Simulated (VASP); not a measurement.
Input of a VASP 6.6.1 run:

The input POSCAR:

```
BeSe
1.0
    0.0000000000      2.5810355899      2.5810355899
    2.5810355899      0.0000000000      2.5810355899
    2.5810355899      2.5810355899      0.0000000000
Be Se
1 1
Direct
    0.0000000000      0.0000000000      0.0000000000
    0.2500000000      0.2500000000      0.2500000000
```

INCAR.step1

```
ALGO = Normal
EDIFF = 1E-8
ENCUT = 500
GGA = PE
ISMEAR = 0
LASPH = T
LCHARG = F
LREAL = F
LWAVE = T
NELM = 80
PREC = Accurate
SIGMA = 0.01
```

File INCAR.step2:

```
ALGO = Exact
EDIFF = 1E-8
ENCUT = 500
GGA = PE
ISMEAR = 0
ISTART = 1
LASPH = T
LCHARG = F
LOPTICS = T
LREAL = F
LWAVE = T
NBANDS = 49
NELM = 1
PREC = Accurate
SIGMA = 0.01
```

Contents of INCAR.step3:

```
ALGO = EVGW0
EDIFF = 1E-8
ENCUT = 500
ENCUTGW = 200.0
GGA = PE
ISMEAR = 0
ISTART = 1
LASPH = T
LCHARG = F
LREAL = F
LWAVE = F
NBANDS = 49
NBANDSGW = 12
NELMGW = 1
NOMEGA = 96
OMEGAMAX = 20
PREC = Accurate
PRECFOCK = Fast
SIGMA = 0.01
```

The input KPOINTS:

```
k-points
0
Gamma
  4 4 4
```

Potentials or basis: VASP PAW PBE potentials, release 64 (Be_GW, Se_GW).

The run is started by

```bash
$ cat potpaw_PBE.64/Be_GW/POTCAR potpaw_PBE.64/Se_GW/POTCAR > POTCAR
$ cp INCAR.step1 INCAR
$ mpirun -np 1 vasp_std > vasp.out
$ cp INCAR.step2 INCAR
$ mpirun -np 1 vasp_std > vasp.out
$ cp INCAR.step3 INCAR
$ mpirun -np 1 vasp_std > vasp.out
```

Problem. Estimate the quasiparticle gap.

Solution. 3.62 eV.

Problem. Predict the least direct quasiparticle gap.

Solution. 5.62 eV.

Problem. Estimate the band gap of the starting levels on the mesh.

Solution. 2.63 eV.

Problem. Estimate the least direct gap of the starting levels on the mesh.

Solution. 4.26 eV.

Caveat: the k points lie up to 0.53 Å⁻¹ apart; bands, screening cutoff and mesh are small and nothing is extrapolated, so the quasiparticle values aren't converged.

The VASP run behind this (2 atoms in its input) took 74 s on one MPI rank of Intel Xeon Platinum 8259CL (Skylake/Cascade Lake). The host was shared, so the time is rough.
